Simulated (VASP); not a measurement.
Here is a VASP 6.6.1 calculation.

File INCAR:

```
SYSTEM = NbAl2N3
PREC = Accurate
ENCUT = 600
EDIFF = 1E-6
ISMEAR = 0
SIGMA = 0.15
LREAL = .False.
LASPH = .True.
NELM = 120
ALGO = Normal
ISIF = 2
LWAVE = .False.
LCHARG = .True.
GGA = PE
LELF = .True.
LVHAR = .True.
NBANDS = 26
GGA_COMPAT = .False.
```

The input KPOINTS:

```
regular mesh
0
Gamma
  3 3 4
  0 0 0
```

POSCAR

```
NbAl2N3
1.0
    4.7756452286     -2.1166284369     -0.6497169670
    4.7756452286      2.1166284369     -0.6497169670
   -0.5007926526      0.0000000000      2.8795838450
Al Nb N
2 1 3
Direct
    0.6696256581      0.6696256581      0.6698009277
    0.3303743419      0.3303743419      0.3301990723
    0.0000000000      0.0000000000      0.0000000000
    0.8149328069      0.8149328069      0.3150413610
    0.5000000000      0.5000000000      0.0000000000
    0.1850671931      0.1850671931      0.6849586390
```

Potentials or basis: VASP PAW PBE potentials, release 64 (Al, Nb_sv, N).

Run with:

```bash
$ cat potpaw_PBE.64/Al/POTCAR potpaw_PBE.64/Nb_sv/POTCAR potpaw_PBE.64/N/POTCAR > POTCAR
$ mpirun -np 1 vasp_std > vasp.out
```

Problem. What does it give for the band gap on the k mesh?

Solution. Zero (bands 17 and 18 overlap by 1.07 eV).

Problem. Estimate the largest force.

Solution. 0.018 eV/Å.

Problem. Predict the pressure.

Solution. -0.7 GPa.

Stress tensor (GPa, compression positive):
```
-0.36  0.00 -0.31
 0.00 -1.23  0.00
-0.31  0.00 -0.65
```

Caveat: the k points lie up to 0.56 Å⁻¹ apart, too coarse for converged energies and pressures of a metal.

Run time: the PBE single point behind this (6 atoms in its input) took 34 s on one MPI rank of Intel Xeon 8481C. The host was shared with other jobs.
